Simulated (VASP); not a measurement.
Here is a VASP 6.6.1 calculation.

The input INCAR:

```
ALGO = Normal
EDIFF = 1E-6
ENCUT = 600
GGA_COMPAT = F
ISIF = 2
ISMEAR = 0
LASPH = T
LCHARG = T
LELF = T
LREAL = F
LVHAR = T
LWAVE = F
NBANDS = 33
NELM = 120
PREC = Accurate
SIGMA = 0.05
```

File KPOINTS:

```
k-points
0
Gamma
  8 6 4
```

Contents of POSCAR:

```
CaF2
1.0
    3.3909897755      0.0000000000      0.0000000000
    0.0000000000      4.0454036265      0.0000000000
    0.0000000000      0.0000000000      5.7751487383
Ca F
2 4
Direct
    0.0000000000      0.1441556537      0.7022026227
    0.0000000000      0.8558443463      0.2022026227
    0.5214517975      0.1015098294      0.9702458377
    0.0000000000      0.6329898255      0.8510091619
    0.0000000000      0.3670101745      0.3510091619
    0.5000000000      0.9085965049      0.4797882154
```

Potentials or basis: VASP PAW LDA potentials, release 64 (Ca_sv, F).

Run with:

```bash
$ cat potpaw_LDA.64/Ca_sv/POTCAR potpaw_LDA.64/F/POTCAR > POTCAR
$ mpirun -np 1 vasp_std > vasp.out
```

Problem. What does it give for the largest force?

Solution. 0.531 eV/Å.

Problem. Estimate the pressure.

Solution. 0.6 GPa.

Problem. Estimate the band gap on the k mesh.

Solution. 6.21 eV (least direct gap 6.59 eV).

Forces on the atoms (eV/Å):
```
Ca   0.173  0.043 -0.104
Ca   0.088  0.045 -0.073
F   -0.404 -0.135  0.317
F    0.116  0.081  0.057
F    0.011  0.015 -0.067
F    0.015 -0.050 -0.131
```

Caveat: the cell differs from its parent crystal (atom 3 (F) moved -0.100 Å towards its neighbour atom 2 (Ca) at 2.331 Å). A k mesh can miss the band edges.

Run time: the LDA single point behind this (6 atoms in its input) took 5.4 min on one MPI rank of virtual AMD Turin. The host was shared, so the time is rough.
